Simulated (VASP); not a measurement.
## Re: relaxation of cell and atoms with LDA

Crystal: Re.

```xyz
1
Lattice="0.0000 1.9443 1.9443 1.9443 0.0000 1.9443 1.9443 1.9443 0.0000" Properties=species:S:1:pos:R:3 pbc="T T T"
Re    0.0000    0.0000    0.0000
```

This isn't the form of Re at room conditions, which is hcp.

- Program: VASP 6.6.1
- Task: relaxation of cell and atoms
- Functional: LDA
- Potentials or basis: VASP PAW LDA potentials, release 64 (Re)
- Cutoff: 600 eV
- k mesh: 8 × 8 × 8
- Occupations: gaussian, width 0.1 eV
- Spin: no spin polarisation
- Dipole correction: no
- Further INCAR settings: ALGO = Normal; EDIFF = 1e-07; IBRION = 2; EDIFFG = -0.05; NSW = 100; ISIF = 3

```json
{
 "Relaxed volume": "14.43 Å³/atom",
 "Relaxed cell": "a = 2.733 Å, b = 2.733 Å, c = 2.733 Å, α = 60.00°, β = 60.00°, γ = 60.00°",
 "Space group after relaxing (to 0.1 Å)": "Fm-3m (No. 225)",
 "Energy gained by relaxing": "6.8 meV/atom",
 "Ionic steps": "3",
 "Pressure after relaxing": "-0.3 GPa",
 "Band gap on the k mesh": "zero (an odd number of electrons rules out a gap without spin polarisation)"
}
```

The path:
```
step  energy change (eV)  largest force (eV/Å)  pressure (GPa)  volume (Å³)
   1              0.0000                0.0000           -7.60        14.70
   2              0.1315                0.0000           41.46        13.27
   3             -0.0068                0.0000           -0.30        14.43
```

Final structure:
```xyz
1
Lattice="0.0000 1.9323 1.9323 1.9323 0.0000 1.9323 1.9323 1.9323 0.0000" Properties=species:S:1:pos:R:3 pbc="T T T"
Re    0.0000    0.0000    0.0000
```

Levels at points of the mesh, in eV from the Fermi level:
| k point | band 1 | band 2 | band 3 | band 4 | band 5 | band 6 | band 7 |
| --- | --- | --- | --- | --- | --- | --- | --- |
| (0.00, 0.00, 0.00) | -10.38 | -2.17 | -2.17 | -2.17 | 1.12 | 1.12 | 13.78 |
| (0.50, 0.00, 0.00) | -7.19 | -2.38 | -2.38 | 0.21 | 3.77 | 3.77 | 10.11 |
| (0.50, 0.50, 0.00) | -7.18 | -6.31 | 2.83 | 3.72 | 4.55 | 4.55 | 12.32 |

Run time: 8.9 s on 1 thread of Intel Xeon 8481C (shared host), peak memory 0.15 GiB.

Caveat: spin-orbit coupling is left out, which moves the levels of the heavy elements.
